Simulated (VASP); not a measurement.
# SiSe3 (Pm-3m) in VASP: relaxation of cell and atoms with PBE

Aim: the relaxation of cell and atoms of SiSe3 with PBE.

All numbers are computed with VASP 6.6.1; they aren't measurements. Logs are shortened: lines on timing, memory, paths and dates and some standing lists are left out, and cuts for length are marked.

## (1) The cell of the first run

The structure is cubic, space group Pm-3m (No. 221). The conventional cell has a = 4.500 Å, b = 4.500 Å, c = 4.500 Å, α = 90.00°, β = 90.00°, γ = 90.00°. Si (site symmetry m-3m) has 12 Se at 3.18 Å within 4.2 Å. Within 4.2 Å of Se (site symmetry 4/mmm) lie 4 Si at 3.18 Å and 8 Se at 3.18 Å.

## (2) Relaxation of cell and atoms, PBE

File INCAR:

```
SYSTEM = SiSe3
PREC     = Accurate       ! precision mode
ENCUT    = 500            ! plane-wave cutoff, eV
EDIFF    = 1E-7           ! SCF threshold, eV
ISMEAR   = 0              ! smearing method
SIGMA    = 0.1            ! smearing width, eV
LREAL    = .False.        ! projectors in reciprocal space
LASPH    = .True.         ! aspherical terms in the spheres
NELM     = 120            ! most SCF steps
ALGO     = Normal         ! electronic algorithm
ISIF     = 3              ! what is computed and relaxed
LWAVE    = .False.        ! write WAVECAR
LCHARG   = .False.        ! write CHGCAR
GGA      = PE             ! functional
IBRION   = 2              ! ionic algorithm
NSW      = 90             ! ionic steps
EDIFFG   = -0.04          ! ionic threshold
GGA_COMPAT= .False.      
NELMIN   = 4
```

File KPOINTS:

```
Automatic mesh
0
Gamma
  4 4 4
  0 0 0
```

File POSCAR:

```
SiSe3
1.0
    4.5004589183      0.0000000000      0.0000000000
    0.0000000000      4.5004589183      0.0000000000
    0.0000000000      0.0000000000      4.5004589183
Si Se
1 3
Direct
    0.0000000000      0.0000000000      0.0000000000
    0.0000000000      0.5000000000      0.5000000000
    0.5000000000      0.0000000000      0.5000000000
    0.5000000000      0.5000000000      0.0000000000
```

Potentials or basis: VASP PAW PBE potentials, release 64 (Si, Se).

Command:

```sh
$ cat potpaw_PBE.64/Si/POTCAR potpaw_PBE.64/Se/POTCAR > POTCAR
$ mpirun -np 1 vasp_std > vasp.out
```

OUTCAR:

```text
SYSTEM = SiSe3
   PREC = Accurate
   ENCUT = 500
   EDIFF = 1E-7
   ISMEAR = 0
   LREAL = .False.
   LASPH = .True.
   NELM = 120
   ISIF = 3
   GGA = PE
   IBRION = 2
   NSW = 90
   EDIFFG = -0.04
   NELMIN = 4

 ion  position               nearest neighbor table
   1  0.000  0.000  0.000-
   2  0.000  0.500  0.500-
   3  0.500  0.000  0.500-
   4  0.500  0.500  0.000-

  LATTYP: Found a simple cubic cell.
 ALAT       =     4.5004589183

  Lattice vectors:

 A1 = (   4.5004589183,   0.0000000000,   0.0000000000)
 A2 = (   0.0000000000,   4.5004589183,   0.0000000000)
 A3 = (   0.0000000000,   0.0000000000,   4.5004589183)

Analysis of symmetry for initial positions (statically):
=====================================================================
 Subroutine PRICEL returns:
 Original cell was already a primitive cell.

 Routine SETGRP: Setting up the symmetry group for a
 simple cubic supercell.

 Subroutine GETGRP returns: Found 48 space group operations
 (whereof 48 operations were pure point group operations)
 out of a pool of 48 trial point group operations.

The static configuration has the point symmetry O_h .

Analysis of symmetry for dynamics (positions and initial velocities):
=====================================================================
 Subroutine PRICEL returns:
 Original cell was already a primitive cell.

 Routine SETGRP: Setting up the symmetry group for a
 simple cubic supercell.

 Subroutine GETGRP returns: Found 48 space group operations
 (whereof 48 operations were pure point group operations)
 out of a pool of 48 trial point group operations.

The dynamic configuration has the point symmetry O_h .

 Subroutine INISYM returns: Found 48 space group operations
 (whereof 48 operations are pure point group operations),
 and found     1 'primitive' translations

----------------------------------------------------------------------------------------

                                     Primitive cell

  volume of cell :      91.1529

  direct lattice vectors                    reciprocal lattice vectors
[... 331 lines left out ...]
     0.000000000  4.500458918  0.000000000     0.000000000  0.222199562  0.000000000
     0.000000000  0.000000000  4.500458918     0.000000000  0.000000000  0.222199562

 POSITION                                       TOTAL-FORCE (eV/Angst)
 -----------------------------------------------------------------------------------
      0.00000      0.00000      0.00000         0.000000      0.000000      0.000000
      0.00000      2.25023      2.25023         0.000000      0.000000      0.000000
      2.25023      0.00000      2.25023         0.000000      0.000000      0.000000
      2.25023      2.25023      0.00000         0.000000      0.000000      0.000000
 -----------------------------------------------------------------------------------
    total drift:                                0.000000      0.000000      0.000000

  FREE ENERGIE OF THE ION-ELECTRON SYSTEM (eV)
  ---------------------------------------------------
  free  energy   TOTEN  =       -12.8186474043 eV

  energy  without entropy=      -12.7962009297  energy(sigma->0) =      -12.80742417

--------------------------------------- Ionic step        2  -------------------------------------------

 number of electron      21.9999999 magnetization

 Free energy of the ion-electron system (eV)
  ---------------------------------------------------
  ext. energy  EPLUGINS =         0.00000000
  ---------------------------------------------------
  free energy    TOTEN  =       -13.01514558 eV

  energy without entropy =      -12.99371938  energy(sigma->0) =      -13.00443248

 E-fermi :   5.9008     XC(G=0): -10.4168

 val. band max:        5.8926860646   @ k =   0.5000   0.5000   0.2500
 cond. band min:       5.9828783730   @ k =   0.2500   0.2500   0.2500
 fundamental gap:      0.0901923084
 Fermi energy:         5.9007796152

 k-point     1 :       0.0000    0.0000    0.0000
  band No.  band energies     occupation
      1      -9.8408      2.00000
      2      -5.8561      2.00000
      3      -5.8561      2.00000
      4      -0.1616      2.00000
      5       0.1933      2.00000
      6       0.1933      2.00000
      7       0.1933      2.00000
      8       4.9149      2.00000
      9       4.9149      2.00000
     10       4.9149      2.00000
     11       6.1033      0.00419
     12       6.1033      0.00419
     13       6.1033      0.00419
     14      10.3837      0.00000
[... 149 lines left out ...]
      2      -7.1206      2.00000
      3      -7.1206      2.00000
      4      -1.1020      2.00000
      5      -1.0698      2.00000
      6      -0.5550      2.00000
      7      -0.5550      2.00000
      8      -0.5550      2.00000
      9       7.4953      0.00000
     10       7.4953      0.00000
     11       7.5328      0.00000
     12       7.5328      0.00000
     13       7.5328      0.00000
     14      10.2592      0.00000
     15      10.2592      0.00000

------------------------ aborting loop because EDIFF is reached ----------------------------------------

  FORCE on cell =-STRESS in cart. coord.  units (eV):
  Direction    XX          YY          ZZ          XY          YZ          ZX
  --------------------------------------------------------------------------------------
  -------------------------------------------------------------------------------------
  Total        0.0465935      0.0465935      0.0465935      0.0000000      0.0000000      0.0000000
  in kB        0.9215128      0.9215128      0.9215128      0.0000000      0.0000000      0.0000000
  external PRESSURE =       0.9215128 kB  Pullay stress =       0.0000000 kB

 VOLUME and BASIS-vectors are now :
 -----------------------------------------------------------------------------
  energy-cutoff  :      500.00
  volume of cell :       81.01
      direct lattice vectors                 reciprocal lattice vectors
     4.326913259 -0.000000000  0.000000000     0.231111635  0.000000000  0.000000000
    -0.000000000  4.326913259  0.000000000     0.000000000  0.231111635  0.000000000
     0.000000000 -0.000000000  4.326913259    -0.000000000 -0.000000000  0.231111635

 POSITION                                       TOTAL-FORCE (eV/Angst)
 -----------------------------------------------------------------------------------
      0.00000      0.00000      0.00000         0.000000      0.000000      0.000000
     -0.00000      2.16346      2.16346        -0.000000      0.000000      0.000000
      2.16346     -0.00000      2.16346         0.000000     -0.000000      0.000000
      2.16346      2.16346      0.00000         0.000000      0.000000      0.000000
 -----------------------------------------------------------------------------------
    total drift:                                0.000000      0.000000      0.000000

  FREE ENERGIE OF THE ION-ELECTRON SYSTEM (eV)
  ---------------------------------------------------
  free  energy   TOTEN  =       -13.0151455846 eV

  energy  without entropy=      -12.9937193812  energy(sigma->0) =      -13.00443248

 reached required accuracy - stopping structural energy minimisation
```

OSZICAR:

```text
N       E                     dE             d eps       ncg     rms          rms(c)
DAV:   1     0.897459413950E+02    0.89746E+02   -0.89209E+03   300   0.118E+03
DAV:   2    -0.708802032973E+01   -0.96834E+02   -0.95210E+02   426   0.177E+02
DAV:   3    -0.128795109077E+02   -0.57915E+01   -0.57537E+01   356   0.474E+01
[... 20 lines left out ...]
DAV:   7    -0.130151469081E+02    0.73855E-05   -0.37268E-05   328   0.298E-02    0.923E-03
DAV:   8    -0.130151460571E+02    0.85094E-06   -0.21479E-06   321   0.909E-03    0.344E-03
DAV:   9    -0.130151458390E+02    0.21811E-06   -0.21931E-07   222   0.243E-03    0.231E-03
DAV:  10    -0.130151456033E+02    0.23570E-06   -0.23738E-07   298   0.214E-03    0.280E-04
DAV:  11    -0.130151455846E+02    0.18708E-07   -0.15126E-08   150   0.717E-04
   2 F= -.13015146E+02 E0= -.13004432E+02  d E =-.196498E+00
```

Wall time 40 s (1 thread of Intel Xeon (Emerald Rapids), shared host); peak memory 0.21 GiB.

Results:

| Item | Value |
| --- | --- |
| Free energy | -13.0151 eV |
| Relaxed volume | 20.25 Å³/atom |
| Relaxed cell | a = 4.327 Å, b = 4.327 Å, c = 4.327 Å, α = 90.00°, β = 90.00°, γ = 90.00° |
| Space group after relaxing (to 0.1 Å) | Pm-3m (No. 221) |
| Energy gained by relaxing | 49.1 meV/atom |
| Ionic steps | 2 |
| Pressure after relaxing | 0.1 GPa |
| Band gap on the k mesh | zero (bands 11 and 12 overlap by 2.02 eV) |

Step by step:
| step | energy change (eV) | largest force (eV/Å) | pressure (GPa) | volume (Å³) |
| --- | --- | --- | --- | --- |
| 1 | 0.0000 | 0.0000 | -5.62 | 91.15 |
| 2 | -0.1965 | 0.0000 | 0.09 | 81.01 |

Final structure:
```yaml
crystal:
  lattice:
    - [4.32691, 0.00000, 0.00000]
    - [0.00000, 4.32691, 0.00000]
    - [0.00000, 0.00000, 4.32691]
  atoms:
    - { symbol: Si, position: [0.00000, 0.00000, 0.00000] }
    - { symbol: Se, position: [0.00000, 0.50000, 0.50000] }
    - { symbol: Se, position: [0.50000, 0.00000, 0.50000] }
    - { symbol: Se, position: [0.50000, 0.50000, 0.00000] }
```

The gap in the log of VASP goes by the Fermi energy; the results here count the filled bands.